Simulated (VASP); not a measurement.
Set up this calculation in VASP 6.6.1, as the native input.

* Task: single point
* Functional: PBE0
* Potentials or basis: VASP PAW PBE potentials, release 64 (Ga_d, P)
* Cutoff: 520 eV
* k mesh: 6 × 6 × 6
* Occupations: gaussian, width 0.01 eV
* Spin: no spin polarisation
* Dipole correction: no
* Grid for exact exchange (PRECFOCK): Normal
* Further INCAR settings: ALGO = Normal; EDIFF = 1e-06; NBANDS = 16
* Share of exact exchange: 0.25

The system is GaP.

```xyz
2
Lattice="0.0000 2.7254 2.7254 2.7254 0.0000 2.7254 2.7254 2.7254 0.0000" Properties=species:S:1:pos:R:3 pbc="T T T"
Ga    0.0000    0.0000    0.0000
P     1.3627    1.3627    1.3627
```

The input as run:

POSCAR

```
GaP
1.0
    0.0000000000      2.7254102033      2.7254102033
    2.7254102033      0.0000000000      2.7254102033
    2.7254102033      2.7254102033      0.0000000000
Ga P
1 1
Direct
    0.0000000000      0.0000000000      0.0000000000
    0.2500000000      0.2500000000      0.2500000000
```

INCAR.step1

```
SYSTEM = GaP
PREC = Accurate ; ENCUT = 520
EDIFF = 1E-5 ; ISMEAR = 0
SIGMA = 0.01 ; LREAL = .False.
LASPH = .True. ; NELM = 80
ALGO = Normal ; ISIF = 2
LWAVE = .True. ; LCHARG = .False.
NBANDS = 16 ; GGA = PE
```

INCAR.step2

```
SYSTEM = GaP
PREC = Accurate ; ENCUT = 520
EDIFF = 1E-6 ; ISMEAR = 0
SIGMA = 0.01 ; LREAL = .False.
LASPH = .True. ; NELM = 80
ALGO = Normal ; ISIF = 2
LWAVE = .False. ; LCHARG = .False.
GGA = PE ; LHFCALC = .True.
AEXX = 0.25 ; PRECFOCK = Normal
NBANDS = 16 ; ISTART = 1
```

KPOINTS

```
regular mesh
0
Gamma
  6 6 6
  0 0 0
```

Potentials or basis: VASP PAW PBE potentials, release 64 (Ga_d, P).

The run is started by

```console
$ cat potpaw_PBE.64/Ga_d/POTCAR potpaw_PBE.64/P/POTCAR > POTCAR
$ cp INCAR.step1 INCAR
$ mpirun -np 1 vasp_std > vasp.out
$ cp INCAR.step2 INCAR
$ mpirun -np 1 vasp_std > vasp.out
```

Results of the run:

| Property | Result |
| --- | --- |
| Pressure | 0.3 GPa |
| Band gap on the k mesh | 2.98 eV (least direct gap 3.47 eV) |

Caveat: the PAW data sets were made with another functional, which shifts forces and pressure a little.

Wall time 87 min on 1 thread of Intel Xeon 8259CL (shared host), peak memory 0.19 GiB.
